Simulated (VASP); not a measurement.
# Be3CdS4 (Cmmm) in VASP: single point with PBE

Aim: the single point of Be3CdS4 with PBE.

All numbers are computed with VASP 6.6.1; they aren't measurements. Logs are shortened: lines on timing, memory, paths and dates and some standing lists are left out, and cuts for length are marked.

### 1 The cell of the first run

Symmetry: Cmmm, No. 65, orthorhombic system. The conventional cell has a = 6.996 Å, b = 9.702 Å, c = 3.454 Å, α = 90.00°, β = 90.00°, γ = 90.00°. Within 3.0 Å of Be (site symmetry mmm) lie 6 S at 2.27 to 2.32 Å. Within 3.2 Å of Be (site symmetry 2/m) lie 6 S at 2.43 to 2.46 Å. Cd (site symmetry mmm) has 6 S at 2.58 to 2.61 Å and 10 Be at 3.45 to 3.50 Å and 2 Cd at 3.45 Å within 3.5 Å. Within 3.0 Å of S (site symmetry m2m) lie 5 Be at 2.27 to 2.46 Å and 1 Cd at 2.58 Å. Within 3.1 Å of S (site symmetry 2mm) lie 4 Be at 2.32 to 2.43 Å and 2 Cd at 2.61 Å and 1 S at 3.08 Å.

The cell was generated, and may not be a known phase.

### 2 Single point, PBE

Input file INCAR:

```
PREC = Accurate ; ENCUT = 600
EDIFF = 1E-6 ; ISMEAR = 0
SIGMA = 0.15 ; LREAL = F
LASPH = T ; NELM = 120
ALGO = Normal ; ISIF = 2
LWAVE = F ; LCHARG = F
GGA = PE ; NBANDS = 31
GGA_COMPAT = F
```

Input file KPOINTS:

```
Automatic mesh
0
Gamma
  2 2 4
```

Input file POSCAR:

```
Be3CdS4
1.0
    3.4982456495     -4.8511401064      0.0000000000
    3.4982456495      4.8511401064      0.0000000000
    0.0000000000      0.0000000000      3.4544261088
Be Cd S
3 1 4
Direct
    0.5000000000      0.5000000000      0.0000000000
    0.0000000000      0.5000000000      0.5000000000
    0.5000000000      0.0000000000      0.5000000000
    0.0000000000      0.0000000000      0.0000000000
    0.2661381538      0.7338618462      0.0000000000
    0.7203879129      0.7203879129      0.5000000000
    0.2796120871      0.2796120871      0.5000000000
    0.7338618462      0.2661381538      0.0000000000
```

Potentials or basis: VASP PAW PBE potentials, release 64 (Be, Cd, S).

Command:

```console
$ cat potpaw_PBE.64/Be/POTCAR potpaw_PBE.64/Cd/POTCAR potpaw_PBE.64/S/POTCAR > POTCAR
$ mpirun -np 1 vasp_std > vasp.out
```

OUTCAR:

```text
PREC = Accurate
   ENCUT = 600
   EDIFF = 1E-6
   ISMEAR = 0
   LREAL = F
   LASPH = T
   NELM = 120
   ISIF = 2
   GGA = PE

 ion  position               nearest neighbor table
   1  0.500  0.500  0.000-   5 2.27   8 2.27   7 2.32   6 2.32   6 2.32   7 2.32
   2  0.000  0.500  0.500-   6 2.43   7 2.43   5 2.46   8 2.46   5 2.46   8 2.46
   3  0.500  0.000  0.500-   6 2.43   7 2.43   5 2.46   8 2.46   5 2.46   8 2.46
   4  0.000  0.000  0.000-   5 2.58   8 2.58   7 2.61   6 2.61   6 2.61   7 2.61
   5  0.266  0.734  0.000-   1 2.27   2 2.46   3 2.46   2 2.46   3 2.46   4 2.58
   6  0.720  0.720  0.500-   1 2.32   1 2.32   3 2.43   2 2.43   4 2.61   4 2.61
   7  0.280  0.280  0.500-   1 2.32   1 2.32   3 2.43   2 2.43   4 2.61   4 2.61
   8  0.734  0.266  0.000-   1 2.27   2 2.46   3 2.46   2 2.46   3 2.46   4 2.58

  LATTYP: Found a base centered orthorhombic cell.
 ALAT       =     6.9964912990
 B/A-ratio  =     1.3867351217
 C/A-ratio  =     0.4937369263

  Lattice vectors:

 A1 = (   3.4982456495,  -4.8511401064,   0.0000000000)
 A2 = (   3.4982456495,   4.8511401064,   0.0000000000)
 A3 = (   0.0000000000,   0.0000000000,   3.4544261088)

Analysis of symmetry for initial positions (statically):
=====================================================================
 Subroutine PRICEL returns:
 Original cell was already a primitive cell.

 Routine SETGRP: Setting up the symmetry group for a
 base centered orthorhombic supercell.

 Subroutine GETGRP returns: Found  8 space group operations
 (whereof  8 operations were pure point group operations)
 out of a pool of  8 trial point group operations.

The static configuration has the point symmetry D_2h.

Analysis of symmetry for dynamics (positions and initial velocities):
=====================================================================
 Subroutine PRICEL returns:
 Original cell was already a primitive cell.

 Routine SETGRP: Setting up the symmetry group for a
 base centered orthorhombic supercell.

 Subroutine GETGRP returns: Found  8 space group operations
 (whereof  8 operations were pure point group operations)
 out of a pool of  8 trial point group operations.

The dynamic configuration has the point symmetry D_2h.

 Subroutine INISYM returns: Found  8 space group operations
 (whereof  8 operations are pure point group operations),
 and found     1 'primitive' translations

----------------------------------------------------------------------------------------

                                     Primitive cell

  volume of cell :     117.2465

  direct lattice vectors                    reciprocal lattice vectors
     3.498245649 -4.851140106  0.000000000     0.142928785 -0.103068555  0.000000000
     3.498245649  4.851140106  0.000000000     0.142928785  0.103068555  0.000000000
     0.000000000  0.000000000  3.454426109     0.000000000  0.000000000  0.289483685

  length of vectors
     5.980909877  5.980909877  3.454426109     0.176215109  0.176215109  0.289483685

  position of ions in fractional coordinates (direct lattice)
     0.500000000  0.500000000  0.000000000
     0.000000000  0.500000000  0.500000000
     0.500000000  0.000000000  0.500000000
     0.000000000  0.000000000  0.000000000
     0.266138154  0.733861846  0.000000000
     0.720387913  0.720387913  0.500000000
     0.279612087  0.279612087  0.500000000
     0.733861846  0.266138154  0.000000000

  ion indices of the primitive-cell ions
   primitive index   ion index
                 1           1
                 2           2
                 3           3
                 4           4
                 5           5
                 6           6
                 7           7
                 8           8

----------------------------------------------------------------------------------------

 KPOINTS: Automatic mesh

Automatic generation of k-mesh.
 Grid dimensions read from file:
 generate k-points for:    2    2    4

 Generating k-lattice:

  Cartesian coordinates                     Fractional coordinates (reciprocal lattice)
     0.071464392 -0.051534277  0.000000000     0.500000000  0.000000000  0.000000000
     0.071464392  0.051534277  0.000000000     0.000000000  0.500000000  0.000000000
     0.000000000  0.000000000  0.072370921     0.000000000  0.000000000  0.250000000

  Length of vectors
     0.088107554  0.088107554  0.072370921

  Shift w.r.t. Gamma in fractional coordinates (k-lattice)
     0.000000000  0.000000000  0.000000000

 Subroutine IBZKPT returns following result:
 ===========================================

 Found      9 irreducible k-points:

 Following reciprocal coordinates:
            Coordinates               Weight
  0.000000  0.000000  0.000000      1.000000
  0.500000  0.000000  0.000000      2.000000
  0.500000  0.500000  0.000000      1.000000
  0.000000  0.000000  0.250000      2.000000
  0.500000  0.000000  0.250000      4.000000
  0.500000  0.500000  0.250000      2.000000
  0.000000  0.000000  0.500000      1.000000
  0.500000  0.000000  0.500000      2.000000
  0.500000  0.500000  0.500000      1.000000
   k-points           NKPTS =      9   k-points in BZ     NKDIM =      9   number of bands    NBANDS=     31
   number of dos      NEDOS =    301   number of ions     NIONS =      8
   total plane-waves  NPLWV =  64512
   dimension x,y,z NGX =    48 NGY =   48 NGZ =   28
   dimension x,y,z NGXF=    96 NGYF=   96 NGZF=   56
   ions per type =               3   1   4
   NGX,Y,Z   is equivalent  to a cutoff of  13.34, 13.34, 13.48 a.u.
   NGXF,Y,Z  is equivalent  to a cutoff of  26.68, 26.68, 26.95 a.u.
 SYSTEM =  unknown system
   PREC   = accura    normal or accurate (medium, high low for compatibility)
   ISTART =      0    job   : 0-new  1-cont  2-samecut
   ICHARG =      2    charge: 1-file 2-atom 10-const
   ISPIN  =      1    spin polarized calculation?
   LNONCOLLINEAR =      F non collinear calculations
   LSORBIT =      F    spin-orbit coupling
   LASPH  =      T    aspherical Exc in radial PAW
   ENCUT  =  600.0 eV  44.10 Ry    6.64 a.u.  11.95 11.95  6.90*2*pi/ulx,y,z
   NELM   =    120;   NELMIN=  2; NELMDL= -5     # of ELM steps
   EDIFF  = 0.1E-05   stopping-criterion for ELM
   LREAL  =      F    real-space projection
   EDIFFG = 0.1E-04   stopping-criterion for IOM
   NSW    =      0    number of steps for IOM
   IBRION =     -1    ionic relax: 0-MD 1-quasi-New 2-CG
   NFREE  =      0    steps in history (QN), initial steepest desc. (CG)
   ISIF   =      2    stress and relaxation
   ISYM   =      2    0-nonsym 1-usesym 2-fastsym
   POTIM  = 0.5000    time-step for ionic-motion
   TEBEG  =    0.0;   TEEND  =   0.0 temperature during run
   PSTRESS=    0.0 pullay stress
   NELECT =      42.0000    total number of electrons
   NUPDOWN=      -1.0000    fix difference up-down
   EMIN   =  10.00;   EMAX   =-10.00  energy-range for DOS
   EFERMI =   0.00;   METHOD = LEGACY
   ISMEAR =     0;   SIGMA  =   0.15  broadening in eV -4-tet -1-fermi 0-gaus
   EFERMI_NEDOS =   21; number of points for ismear=-14 and -15
   IALGO  =     38    algorithm
   IMIX   =      4    mixing-type and parameters
     AMIX     =   0.40;   BMIX     =  1.00
     AMIX_MAG =   1.60;   BMIX_MAG =  1.00
  volume/ion in A,a.u.               =      14.66        98.90
  Fermi-wavevector in a.u.,A,eV,Ry     =   1.162674  2.197135 18.392499  1.351811
  Thomas-Fermi vector in A             =   2.299232
   LORBIT       =      0    0 simple, 1 ext, 2 COOP (PROOUT), +10 PAW based schemes
   GGA     = PE    functional components
   LHFCALC =     F    Hartree Fock is set to
   AEXX    =    0.0000 exact exchange contribution
   IVDW    =     0    specifies the selected vdW correction
   LEPSILON=     F    determine dielectric tensor
   LRPA    =     F    only Hartree local field effects (RPA)
 non-spin polarized calculation
 Gauss-broadening in eV      SIGMA  =   0.15
  energy-cutoff  :      600.00
  volume of cell :      117.25
 maximum number of plane-waves:      3938
 NGX is ok and might be reduce to    48

 number of electron      42.0000011 magnetization

 Free energy of the ion-electron system (eV)
  ---------------------------------------------------
  ext. energy  EPLUGINS =         0.00000000
  ---------------------------------------------------
  free energy    TOTEN  =       -31.37337783 eV

  energy without entropy =      -31.37315876  energy(sigma->0) =      -31.37326829

 E-fermi :   5.5847     XC(G=0): -10.5019

 val. band max:        5.2781533552   @ k =   0.5000   0.5000   0.5000
 cond. band min:       5.8838084880   @ k =   0.0000   0.0000   0.0000
 fundamental gap:      0.6056551328
 Fermi energy:         5.5846842138

 k-point     1 :       0.0000    0.0000    0.0000
  band No.  band energies     occupation
      1      -9.0559      2.00000
      2      -7.1642      2.00000
      3      -7.1415      2.00000
      4      -6.6674      2.00000
      5      -3.0961      2.00000
      6      -3.0308      2.00000
[... 23 lines left out ...]
     30      10.2915      0.00000
     31      12.6962      0.00000

 k-point     2 :       0.5000    0.0000    0.0000
  band No.  band energies     occupation
      1      -8.5249      2.00000
      2      -8.0455      2.00000
      3      -7.1823      2.00000
      4      -6.6451      2.00000
      5      -3.1013      2.00000
      6      -2.9425      2.00000
[... 23 lines left out ...]
     30      12.1952      0.00000
     31      12.4971      0.00000

 k-point     3 :       0.5000    0.5000    0.0000
  band No.  band energies     occupation
      1      -8.3572      2.00000
      2      -7.8815      2.00000
      3      -7.2339      2.00000
      4      -7.1357      2.00000
      5      -3.2921      2.00000
      6      -2.9382      2.00000
[... 23 lines left out ...]
     30      12.3475      0.00000
     31      12.4985      0.00000

 k-point     4 :       0.0000    0.0000    0.2500
  band No.  band energies     occupation
      1      -8.5437      2.00000
      2      -6.9751      2.00000
      3      -6.8243      2.00000
      4      -6.6556      2.00000
      5      -2.9121      2.00000
      6      -2.8625      2.00000
[... 23 lines left out ...]
     30      12.1404      0.00000
     31      12.5688      0.00000

 k-point     5 :       0.5000    0.0000    0.2500
  band No.  band energies     occupation
      1      -8.1114      2.00000
      2      -7.6043      2.00000
      3      -6.8885      2.00000
      4      -6.6274      2.00000
      5      -2.9858      2.00000
      6      -2.9058      2.00000
[... 23 lines left out ...]
     30      12.0011      0.00000
     31      12.1812      0.00000

 k-point     6 :       0.5000    0.5000    0.2500
  band No.  band energies     occupation
      1      -7.9224      2.00000
      2      -7.5312      2.00000
      3      -7.0361      2.00000
      4      -6.8498      2.00000
      5      -3.0285      2.00000
      6      -2.8464      2.00000
[... 23 lines left out ...]
     30      12.1270      0.00000
     31      12.1281      0.00000

 k-point     7 :       0.0000    0.0000    0.5000
  band No.  band energies     occupation
      1      -7.3571      2.00000
      2      -7.3286      2.00000
      3      -6.8101      2.00000
      4      -6.4068      2.00000
      5      -3.1821      2.00000
      6      -2.9783      2.00000
[... 23 lines left out ...]
     30      11.8710      0.00000
     31      13.0585      0.00000

 k-point     8 :       0.5000    0.0000    0.5000
  band No.  band energies     occupation
      1      -7.4338      2.00000
      2      -6.9580      2.00000
      3      -6.8448      2.00000
      4      -6.6217      2.00000
      5      -3.0471      2.00000
      6      -3.0362      2.00000
[... 23 lines left out ...]
     30      12.0964      0.00000
     31      12.5048      0.00000

 k-point     9 :       0.5000    0.5000    0.5000
  band No.  band energies     occupation
      1      -7.2730      2.00000
      2      -7.0896      2.00000
      3      -6.8322      2.00000
      4      -6.6390      2.00000
      5      -3.0912      2.00000
      6      -2.8739      2.00000
[... 23 lines left out ...]
     30      10.4625      0.00000
     31      10.4763      0.00000

------------------------ aborting loop because EDIFF is reached ----------------------------------------

  FORCE on cell =-STRESS in cart. coord.  units (eV):
  Direction    XX          YY          ZZ          XY          YZ          ZX
  --------------------------------------------------------------------------------------
  -------------------------------------------------------------------------------------
  Total        0.2520835     -0.3733164      0.1340428     -0.0000000      0.0000000      0.0000000
  in kB        3.4447290     -5.1013793      1.8316985     -0.0000000      0.0000000      0.0000000
  external PRESSURE =       0.0583494 kB  Pullay stress =       0.0000000 kB

 VOLUME and BASIS-vectors are now :
 -----------------------------------------------------------------------------
  energy-cutoff  :      600.00
  volume of cell :      117.25
      direct lattice vectors                 reciprocal lattice vectors
     3.498245649 -4.851140106  0.000000000     0.142928785 -0.103068555  0.000000000
     3.498245649  4.851140106  0.000000000     0.142928785  0.103068555  0.000000000
     0.000000000  0.000000000  3.454426109     0.000000000  0.000000000  0.289483685

 POSITION                                       TOTAL-FORCE (eV/Angst)
 -----------------------------------------------------------------------------------
      3.49825      0.00000      0.00000         0.000000     -0.000000     -0.000000
      1.74912      2.42557      1.72721         0.000000     -0.000000     -0.000000
      1.74912     -2.42557      1.72721         0.000000     -0.000000     -0.000000
      0.00000      0.00000      0.00000         0.000000     -0.000000     -0.000000
      3.49825      2.26899      0.00000         0.000000     -0.048307      0.000000
      5.04019      0.00000      1.72721        -0.075591     -0.000000      0.000000
      1.95630      0.00000      1.72721         0.075591     -0.000000     -0.000000
      3.49825     -2.26899      0.00000         0.000000      0.048307     -0.000000
 -----------------------------------------------------------------------------------
    total drift:                                0.000000     -0.000000      0.000000

  FREE ENERGIE OF THE ION-ELECTRON SYSTEM (eV)
  ---------------------------------------------------
  free  energy   TOTEN  =       -31.3733778271 eV

  energy  without entropy=      -31.3731587601  energy(sigma->0) =      -31.37326829
```

It took 41 s on 1 thread of Intel Xeon (Emerald Rapids), shared host; peak memory 0.25 GiB.

What came out:

```
Free energy            : -31.3734 eV
Pressure               : 0.0 GPa
Largest force          : 0.076 eV/Å
Band gap on the k mesh : 0.61 eV (least direct gap 0.69 eV)
```

Forces in eV/Å, atoms in the order of the input:
```
Be   0.000  0.000  0.000
Be   0.000  0.000  0.000
Be   0.000  0.000  0.000
Cd   0.000  0.000  0.000
S    0.000 -0.048  0.000
S   -0.076  0.000  0.000
S    0.076  0.000  0.000
S    0.000  0.048  0.000
```

Levels at points of the mesh, in eV from the valence-band top:
```
           k point  band 19  band 20  band 21  band 22  band 23  band 24
(0.00, 0.00, 0.00)    -0.47    -0.26    -0.26     0.61     3.22     3.43
(0.50, 0.00, 0.00)    -0.65    -0.38    -0.31     2.44     2.51     4.12
(0.50, 0.50, 0.00)    -1.60    -0.58    -0.45     3.05     3.46     3.67
(0.00, 0.00, 0.50)    -3.02    -0.84    -0.18     3.64     4.01     4.13
(0.50, 0.00, 0.50)    -1.91    -1.54    -1.54     1.96     2.42     2.67
(0.50, 0.50, 0.50)    -0.59    -0.04     0.00     0.69     0.77     3.36
```

Caveat: the k points lie up to 0.55 Å⁻¹ apart; semilocal functionals underestimate gaps, and a narrow one can read as zero.
